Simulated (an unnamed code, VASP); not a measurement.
**SiGe: VASP beside the unnamed code**

```
Si Ge
1.0
     3.65103    0.00000    0.00000
    -1.82552    3.16189    0.00000
     0.00000    0.00000    6.60837
Si Ge
2 2
Direct
  0.66667 0.33333 0.87450
  0.33333 0.66667 0.37450
  0.66667 0.33333 0.50050
  0.33333 0.66667 0.00050
```

Alike in both runs: task single point; functional LDA; k mesh 12 × 12 × 6; occupations gaussian, width 0.03 eV; no spin polarisation.

```csv
,VASP,unnamed code
version,VASP 6.6.1,unnamed code
potentials or method,"VASP PAW LDA potentials, release 64 (Si, Ge_d), cutoff 520 eV","scalar-relativistic, plane waves, PAW"
valence electrons in the cell,36,36
```

```tsv
	VASP	unnamed code	unnamed code less VASP
gap on the k mesh at the Fermi level (eV)	0.10	0.10	-0.001
least direct gap on the mesh (eV)	0.43	0.42	-0.005
pressure (GPa)	9.9	9.8	-0.11
traceless stress, the component that is largest in VASP (GPa)	-14.66	-14.60	+0.060
rms of the force components (eV/Å)	0.617	0.613	-0.0039
```

LDA's correlation is that of Perdew and Zunger in VASP and of Perdew and Wang (1992) in the unnamed code. Atom by atom the forces differ by 0.004 eV/Å (rms over components).

Time and hardware:

- unnamed code: 31 s of wall time on 1 thread of an Arm Neoverse N1, started by `dft run input.yaml --threads 1 --pin off --max-ram 2048MiB --backend cpu --events-out ev --progress --plain --runs-dir out`.

Each run was timed once on a host shared with other jobs, which can slow it. A run may also have computed things that aren't shown. The unnamed code was a development build.
